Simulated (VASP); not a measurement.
Set up this calculation in VASP 6.6.1, as the native input.

- Task: single point
- Functional: PBE
- Potentials or basis: VASP PAW PBE potentials, release 64 (Hf_pv, Te, Mo_sv)
- Cutoff: 500 eV
- k mesh: 4 × 4 × 2
- Occupations: gaussian, width 0.2 eV
- Spin: no spin polarisation
- Dipole correction: no
- Further INCAR settings: ALGO = Normal; EDIFF = 1e-06; NBANDS = 36

The structure of HfTe5Mo lies in POSCAR:

```
HfTe5Mo
1.0
    5.0111605813      0.0000000000      0.0000000000
    0.0000000000      5.0111605813      0.0000000000
    0.0000000000      0.0000000000      7.1805317961
Hf Te Mo
1 5 1
Direct
    0.0000000000      0.0000000000      0.5000000000
    0.0000000000      0.5000000000      0.2612905507
    0.0000000000      0.5000000000      0.7387094493
    0.5000000000      0.0000000000      0.2612905507
    0.5000000000      0.0000000000      0.7387094493
    0.0000000000      0.0000000000      0.0000000000
    0.5000000000      0.5000000000      0.0000000000
```

The cell was generated, and may not be a known phase.

The input as run:

INCAR

```
PREC = Accurate
ENCUT = 500
EDIFF = 1E-6
ISMEAR = 0
SIGMA = 0.2
LREAL = False
LASPH = True
NELM = 120
ALGO = Normal
ISIF = 2
LWAVE = False
LCHARG = False
GGA = PE
NBANDS = 36
GGA_COMPAT = False
```

KPOINTS

```
Automatic mesh
0
Gamma
  4 4 2
```

Potentials or basis: VASP PAW PBE potentials, release 64 (Hf_pv, Te, Mo_sv).

The run is started by

```sh
$ cat potpaw_PBE.64/Hf_pv/POTCAR potpaw_PBE.64/Te/POTCAR potpaw_PBE.64/Mo_sv/POTCAR > POTCAR
$ mpirun -np 1 vasp_std > vasp.out
```

Results of the run:

```yaml
Pressure: -0.3 GPa
Largest_force: 0.046 eV/Å
Band_gap_on_the_k_mesh: zero (bands 27 and 28 overlap by 1.23 eV)
```

Caveat: the k points lie up to 0.44 Å⁻¹ apart, too coarse for converged energies and pressures of a metal; spin-orbit coupling is left out, which moves the levels of the heavy elements.

Wall time 2.9 min on 1 thread of AMD EPYC 7R43 64-Core Processor (Zen 3), with other jobs on the host, peak memory 0.27 GiB.
